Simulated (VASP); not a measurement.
# Mg (I4/mmm) in VASP: single point with PBEsol

Aim: the single point of Mg with PBEsol.

Program: VASP 6.6.1. These are calculated values, not measurements. Logs are shortened: lines on timing, memory, paths and dates and some standing lists are left out, and cuts for length are marked.

## (1) The cell of the first run

It takes space group I4/mmm (No. 139, tetragonal). The conventional cell has a = 3.221 Å, b = 3.221 Å, c = 4.354 Å, α = 90.00°, β = 90.00°, γ = 90.00°. Mg (site symmetry 4/mmm) has 12 Mg at 3.15 to 3.22 Å within 4.1 Å.

## (2) Single point, PBEsol (strain +0.015 along x and y, -0.030 along z)

File INCAR:

```
SYSTEM = Mg
ALGO     = Normal         ! electronic algorithm
EDIFF    = 1E-7           ! SCF threshold, eV
ENCUT    = 520            ! plane-wave cutoff, eV
GGA      = PS             ! functional
ISIF     = 2              ! what is computed and relaxed
ISMEAR   = 0              ! smearing method
LASPH    = .True.         ! aspherical terms in the spheres
LCHARG   = .False.        ! write CHGCAR
LREAL    = .False.        ! projectors in reciprocal space
LWAVE    = .False.        ! write WAVECAR
NBANDS   = 7              ! bands
NELM     = 100            ! most SCF steps
PREC     = Accurate       ! precision mode
SIGMA    = 0.15           ! smearing width, eV
```

File KPOINTS:

```
k-points
0
Gamma
  18 18 18
  0 0 0
```

File POSCAR:

```
Mg
1.0
    0.0000000000      2.2779198400      2.1769283200
    2.2779198400      0.0000000000      2.1769283200
    2.2779198400      2.2779198400      0.0000000000
Mg
1
Direct
    0.0000000000      0.0000000000      0.0000000000
```

Potentials or basis: VASP PAW PBE potentials, release 64 (Mg).

Command:

```sh
$ cat potpaw_PBE.64/Mg/POTCAR > POTCAR
$ mpirun -np 1 vasp_std > vasp.out
```

OUTCAR:

```text
SYSTEM = Mg
   EDIFF = 1E-7
   ENCUT = 520
   GGA = PS
   ISIF = 2
   ISMEAR = 0
   LASPH = .True.
   LREAL = .False.
   NELM = 100
   PREC = Accurate

 ion  position               nearest neighbor table
   1  0.000  0.000  0.000-

  LATTYP: Found a body centered tetragonal cell.
 ALAT       =     3.2214651317
 C/A-ratio  =     1.3515144389

  Lattice vectors:

 A1 = (   0.0000000000,  -2.2779198400,  -2.1769283200)
 A2 = (   0.0000000000,   2.2779198400,  -2.1769283200)
 A3 = (   2.2779198400,   0.0000000000,   2.1769283200)

Analysis of symmetry for initial positions (statically):
=====================================================================
 Subroutine PRICEL returns:
 Original cell was already a primitive cell.

 Routine SETGRP: Setting up the symmetry group for a
 body centered tetragonal supercell.

 Subroutine GETGRP returns: Found 16 space group operations
 (whereof 16 operations were pure point group operations)
 out of a pool of 16 trial point group operations.

The static configuration has the point symmetry D_4h.

Analysis of symmetry for dynamics (positions and initial velocities):
=====================================================================
 Subroutine PRICEL returns:
 Original cell was already a primitive cell.

 Routine SETGRP: Setting up the symmetry group for a
 body centered tetragonal supercell.

 Subroutine GETGRP returns: Found 16 space group operations
 (whereof 16 operations were pure point group operations)
 out of a pool of 16 trial point group operations.

The dynamic configuration has the point symmetry D_4h.

 Subroutine INISYM returns: Found 16 space group operations
 (whereof 16 operations are pure point group operations),
 and found     1 'primitive' translations

----------------------------------------------------------------------------------------

                                     Primitive cell

  volume of cell :      22.5918

  direct lattice vectors                    reciprocal lattice vectors
     0.000000000  2.277919840  2.176928320    -0.219498505  0.219498505  0.229681426
     2.277919840  0.000000000  2.176928320     0.219498505 -0.219498505  0.229681426
     2.277919840  2.277919840  0.000000000     0.219498505  0.219498505 -0.229681426

  length of vectors
     3.150862693  3.150862693  3.221465132     0.386151194  0.386151194  0.386151194

  position of ions in fractional coordinates (direct lattice)
[... 77 lines left out ...]
   EDIFF  = 0.1E-06   stopping-criterion for ELM
   LREAL  =      F    real-space projection
   EDIFFG = 0.1E-05   stopping-criterion for IOM
   NSW    =      0    number of steps for IOM
   IBRION =     -1    ionic relax: 0-MD 1-quasi-New 2-CG
   NFREE  =      0    steps in history (QN), initial steepest desc. (CG)
   ISIF   =      2    stress and relaxation
   ISYM   =      2    0-nonsym 1-usesym 2-fastsym
   POTIM  = 0.5000    time-step for ionic-motion
   TEBEG  =    0.0;   TEEND  =   0.0 temperature during run
   PSTRESS=    0.0 pullay stress
   NELECT =       2.0000    total number of electrons
   NUPDOWN=      -1.0000    fix difference up-down
   EMIN   =  10.00;   EMAX   =-10.00  energy-range for DOS
   EFERMI =   0.00;   METHOD = LEGACY
   ISMEAR =     0;   SIGMA  =   0.15  broadening in eV -4-tet -1-fermi 0-gaus
   EFERMI_NEDOS =   21; number of points for ismear=-14 and -15
   IALGO  =     38    algorithm
   IMIX   =      4    mixing-type and parameters
     AMIX     =   0.40;   BMIX     =  1.00
     AMIX_MAG =   1.60;   BMIX_MAG =  1.00
  volume/ion in A,a.u.               =      22.59       152.46
  Fermi-wavevector in a.u.,A,eV,Ry     =   0.729627  1.378796  7.243146  0.532356
  Thomas-Fermi vector in A             =   1.821396
   LORBIT       =      0    0 simple, 1 ext, 2 COOP (PROOUT), +10 PAW based schemes
   GGA     = PS    functional components
   LHFCALC =     F    Hartree Fock is set to
   AEXX    =    0.0000 exact exchange contribution
   IVDW    =     0    specifies the selected vdW correction
   LEPSILON=     F    determine dielectric tensor
   LRPA    =     F    only Hartree local field effects (RPA)
 non-spin polarized calculation
 Gauss-broadening in eV      SIGMA  =   0.15
  energy-cutoff  :      520.00
  volume of cell :       22.59
 maximum number of plane-waves:       622
   NGX = 11   NGY = 11   NGZ = 11

 number of electron       2.0000000 magnetization

 Free energy of the ion-electron system (eV)
  ---------------------------------------------------
  ext. energy  EPLUGINS =         0.00000000
  ---------------------------------------------------
  free energy    TOTEN  =        -1.71219712 eV

  energy without entropy =       -1.70703330  energy(sigma->0) =       -1.70961521

 E-fermi :   2.6427     XC(G=0):  -8.5849

 val. band max:        2.6247337096   @ k =  -0.4444  -0.0000   0.2222
 cond. band min:       2.6439336804   @ k =  -0.3333   0.2778   0.2222
 fundamental gap:      0.0191999707
 Fermi energy:         2.6426965052

 k-point     1 :       0.0000    0.0000    0.0000
  band No.  band energies     occupation
      1      -4.3236      2.00000
      2      15.0227      0.00000
      3      15.0227      0.00000
      4      15.3440      0.00000
      5      17.0815      0.00000
      6      17.1769      0.00000
      7      17.1769      0.00000
[... 221 lines left out ...]
 k-point    24 :      -0.2222    0.0556    0.0000
  band No.  band energies     occupation
      1      -2.9896      2.00000
      2       8.0620      0.00000
      3      12.9355      0.00000
      4      14.7229      0.00000
      5      15.9094      0.00000
      6      16.6616      0.00000
      7      17.5665      0.00000

 [... further k-points ...]

------------------------ aborting loop because EDIFF is reached ----------------------------------------

  FORCE on cell =-STRESS in cart. coord.  units (eV):
  Direction    XX          YY          ZZ          XY          YZ          ZX
  --------------------------------------------------------------------------------------
  -------------------------------------------------------------------------------------
  Total       -0.0053477     -0.0053477      0.0507846      0.0000000     -0.0000000      0.0000000
  in kB       -0.3792518     -0.3792518      3.6015704      0.0000000     -0.0000000      0.0000000
  external PRESSURE =       0.9476889 kB  Pullay stress =       0.0000000 kB

 VOLUME and BASIS-vectors are now :
 -----------------------------------------------------------------------------
  energy-cutoff  :      520.00
  volume of cell :       22.59
      direct lattice vectors                 reciprocal lattice vectors
     0.000000000  2.277919840  2.176928320    -0.219498505  0.219498505  0.229681426
     2.277919840  0.000000000  2.176928320     0.219498505 -0.219498505  0.229681426
     2.277919840  2.277919840  0.000000000     0.219498505  0.219498505 -0.229681426

 POSITION                                       TOTAL-FORCE (eV/Angst)
 -----------------------------------------------------------------------------------
      0.00000      0.00000      0.00000         0.000000      0.000000      0.000000
 -----------------------------------------------------------------------------------
    total drift:                               -0.000000      0.000000      0.000000

  FREE ENERGIE OF THE ION-ELECTRON SYSTEM (eV)
  ---------------------------------------------------
  free  energy   TOTEN  =        -1.7121971213 eV

  energy  without entropy=       -1.7070333011  energy(sigma->0) =       -1.70961521
```

OSZICAR:

```text
N       E                     dE             d eps       ncg     rms          rms(c)
DAV:   1    -0.102686269314E+01   -0.10269E+01   -0.79481E+02  7238   0.194E+02
DAV:   2    -0.171984502959E+01   -0.69298E+00   -0.66248E+00  8792   0.113E+01
DAV:   3    -0.172242538737E+01   -0.25804E-02   -0.25791E-02  8876   0.792E-01
DAV:   4    -0.172242980553E+01   -0.44182E-05   -0.44181E-05  9989   0.235E-02
DAV:   5    -0.172242981017E+01   -0.46429E-08   -0.48022E-08  8848   0.497E-04    0.656E-01
DAV:   6    -0.171697636132E+01    0.54534E-02   -0.43224E-04  8659   0.102E-01    0.417E-01
DAV:   7    -0.171219387479E+01    0.47825E-02   -0.17240E-03  8316   0.186E-01    0.223E-02
DAV:   8    -0.171219707096E+01   -0.31962E-05   -0.99525E-06 10017   0.186E-02    0.471E-03
DAV:   9    -0.171219712131E+01   -0.50349E-07   -0.43355E-07  8862   0.256E-03
   1 F= -.17121971E+01 E0= -.17096152E+01  d E =-.516382E-02
```

stdout:

```text
POSCAR found type information on POSCAR Mg
 POSCAR found :  1 types and       1 ions
 scaLAPACK will be used
 -----------------------------------------------------------------------------
|                                                                             |
|                                                                             |
|     You enforced a specific xc type in the INCAR file but a different       |
|     I HOPE YOU KNOW WHAT YOU ARE DOING!                                     |
|                                                                             |
 -----------------------------------------------------------------------------

 LDA part: xc-table for (Slater+PW92), standard interpolation
 POSCAR, INCAR and KPOINTS ok, starting setup
 FFT: planning ... GRIDC
 FFT: planning ... GRID_SOFT
 FFT: planning ... GRID
 WAVECAR not read
 entering main loop
```

It took 14 s on 1 thread of Intel Xeon 8481C, shared host; peak memory 0.2 GiB.

Results:

* Free energy: -1.7122 eV
* Pressure: 0.1 GPa
* Band gap on the k mesh: zero (bands 1 and 2 overlap by 2.74 eV)

Stress tensor (GPa, compression positive):
```
-0.04  0.00  0.00
 0.00 -0.04  0.00
 0.00  0.00  0.36
```

Caveat: the cell differs from its parent crystal (strain +0.015 along x and y, -0.030 along z); the PAW data sets were made with another functional, which shifts forces and pressure a little.
